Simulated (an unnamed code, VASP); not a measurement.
Two plane-wave programs on SnO2

The input INCAR:

```
PREC = Accurate
ENCUT = 520
EDIFF = 1E-7
ISMEAR = 0
SIGMA = 0.05
LREAL = F
LASPH = T
NELM = 100
ALGO = Normal
ISIF = 2
LWAVE = F
LCHARG = F
NBANDS = 35
```

The input KPOINTS:

```
Automatic mesh
0
Gamma
  6 6 8
```

Contents of POSCAR:

```
SnO2
1.0
    4.7201335122      0.0000000000      0.0000000000
    0.0000000000      4.7206343096      0.0000000000
    0.0000000000      0.0000000000      3.1888226875
Sn O
2 4
Direct
    0.5065055932      0.5075136948      0.5000000000
   -0.0065189374      0.0075252158      0.0000000000
    0.3434992233      0.2648135857      0.0000000000
    0.7954100038      0.1793932686      0.5000000000
    0.1565502827      0.7648561987      0.5000000000
    0.7046395022      0.6793506556      0.0000000000
```

Input for the unnamed code:

```yaml
crystal:
  lattice:
    - [4.7201335122, 0.0, 0.0]
    - [0.0, 4.7206343096, 0.0]
    - [0.0, 0.0, 3.1888226875]
  atoms:
    - { symbol: Sn, position: [0.5065055932, 0.5075136948, 0.5] }
    - { symbol: Sn, position: [-0.0065189374, 0.0075252158, 0.0] }
    - { symbol: O, position: [0.3434992233, 0.2648135857, 0.0] }
    - { symbol: O, position: [0.7954100038, 0.1793932686, 0.5] }
    - { symbol: O, position: [0.1565502827, 0.7648561987, 0.5] }
    - { symbol: O, position: [0.7046395022, 0.6793506556, 0.0] }
basis:
  ecutwfc: 520.0
kpoints:
  mp_grid: { grid: [6, 6, 8] }
hamiltonian:
  xc: lda
  pseudopotentials: { kind: paw, paw: { folder: soft_1 } }
scf:
  occupations: { method: gaussian, width: 0.05 }
output:
  forces: true
  stress: true
  eigenvalues: true
```

Change from the starting cell: mode 4 frozen in at +0.090 Å and mode 7 at +0.174 Å (largest displacements).

Alike in both runs: task single point; functional LDA; k mesh 6 × 6 × 8; occupations gaussian, width 0.05 eV; no spin polarisation.

|  | VASP | unnamed code |
| --- | --- | --- |
| version | VASP 6.6.1 | unnamed code |
| potentials or method | VASP PAW LDA potentials, release 64 (Sn_d, O) | scalar-relativistic, plane waves, PAW |
| plane-wave cutoff (eV) | 520 | 520 |
| valence electrons in the cell | 52 | 52 |

```csv
,VASP,unnamed code,unnamed code less VASP
gap on the k mesh at the Fermi level (eV),1.28,1.26,-0.019
least direct gap on the mesh (eV),1.28,1.26,-0.019
pressure (GPa),0.5,-0.9,-1.32
"traceless stress, the component that is largest in VASP (GPa)",-2.27,-2.05,+0.220
rms of the force components (eV/Å),0.483,0.479,-0.0041
```

The unnamed code warns that its potentials were made for another functional, while VASP's fit it. LDA's correlation is that of Perdew and Zunger in VASP and of Perdew and Wang (1992) in the unnamed code. Atom by atom the forces differ by 0.018 eV/Å (rms over components).

Time and hardware:

|  | unnamed code | VASP |
| --- | --- | --- |
| wall time | 13 s | not given |
| run on | 2 threads | 1 core |
| processor | Intel Xeon Platinum 8375C (Ice Lake) | Intel Xeon 6975P-C |
| launch command | `dft run input.yaml --threads 2 --pin off --max-ram 4096MiB --backend cpu --events-out ev --progress --plain --runs-dir out` | `mpirun -np 1 vasp_std > vasp.out` |

Each run was timed once on a host shared with other jobs, which can slow it. A time includes anything else that the run computed. The unnamed code was a development build. These times show the scale of the cost.
